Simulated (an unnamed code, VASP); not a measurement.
As: VASP beside the unnamed code

The input INCAR:

```
SYSTEM = As
PREC = Accurate
ENCUT = 600
EDIFF = 1E-7
ISMEAR = 0
SIGMA = 0.1
LREAL = .FALSE.
LASPH = .TRUE.
NELM = 80
ALGO = Normal
ISIF = 3
LWAVE = .FALSE.
LCHARG = .FALSE.
GGA = PE
IVDW = 12
IBRION = 2
NSW = 100
EDIFFG = -0.005
```

Contents of KPOINTS:

```
regular mesh
0
G
  12 12 10
  0 0 0
```

POSCAR

```
As
1.0
    1.8713186514     -5.4189748352      0.0000000000
    1.8713186514      5.4189748352      0.0000000000
    0.0000000000      0.0000000000      4.2735193875
As
4
Direct
    0.8872641538      0.1127358462      0.0546996669
    0.6127358462      0.3872641538      0.5546996669
    0.1127358462      0.8872641538      0.9453003331
    0.3872641538      0.6127358462      0.4453003331
```

Input for the unnamed code:

```yaml
crystal:
  lattice:
    - [1.8713186521, -5.4189748341, 0.0]
    - [1.8713186521, 5.4189748341, 0.0]
    - [0.0, 0.0, 4.2735193846]
  atoms:
    - { symbol: As, position: [0.8872641537, 0.1127358463, 0.0546996669] }
    - { symbol: As, position: [0.6127358463, 0.3872641537, 0.5546996669] }
    - { symbol: As, position: [0.1127358463, 0.8872641537, 0.9453003331] }
    - { symbol: As, position: [0.3872641537, 0.6127358463, 0.4453003331] }
basis:
  ecutwfc: 420
kpoints:
  mp_grid: { grid: [12, 12, 10] }
hamiltonian:
  xc: pbe
  dispersion: d3bj
scf:
  occupations: { method: gaussian, width: 0.1 }
output:
  forces: true
  stress: true
  eigenvalues: true
  write_density: true
  write_potential: true
  elf: true
  volumetric_format: npy
relax:
  adjacent_minimum: "off"
  f_tol: 0.005
  max_steps: 80
  cell: { stress_tol: 0.05 }
```

Alike in both runs: task relaxation of cell and atoms; functional PBE; dispersion D3(BJ); k mesh 12 × 12 × 10; occupations gaussian, width 0.1 eV; no spin polarisation.

```csv
,VASP,unnamed code
version,VASP 6.6.1,unnamed code
potentials or method,"VASP PAW PBE potentials, release 64 (As)","scalar-relativistic, plane waves, PAW"
plane-wave cutoff (eV),600,420
valence electrons in the cell,20,60
```

The unnamed code gave:

```
gap on the k mesh at the Fermi level, each at its own relaxed structure (eV)  : none
relaxed volume (Å³/atom)                                                      : 21.75
relaxed length of the cell vector where the two differ most in proportion (Å) : 4.301
```

**Question.** Estimate VASP's values.

**Answer.** gap on the k mesh at the Fermi level, each at its own relaxed structure (eV): none; relaxed volume (Å³/atom): 21.74; relaxed length of the cell vector where the two differ most in proportion (Å): 4.288.

A gap of «none» marks a metal or a gap that the smearing closes. VASP's potentials hold 20 valence electrons a cell and the unnamed code's 60, so a difference there can come from the potentials and not from the codes.

Run times:

|  | VASP | unnamed code |
| --- | --- | --- |
| wall time | not given | 67 s |
| run on | 1 core | 4 threads |
| processor | Intel Xeon Platinum 8375C (Ice Lake) | Intel Xeon Platinum 8259CL (Skylake/Cascade Lake) |
| launch command | `mpirun -np 1 vasp_std > vasp.out` | `dft run input.yaml --threads 4 --pin off --max-ram 10240MiB --backend cpu --events-out ev --progress --plain --runs-dir out` |

Each time is that of a single run on a host shared with other jobs, which can slow it. The unnamed code's time covers its whole relaxation, of 5 steps. The unnamed code was a development build. These times show the scale of the cost.
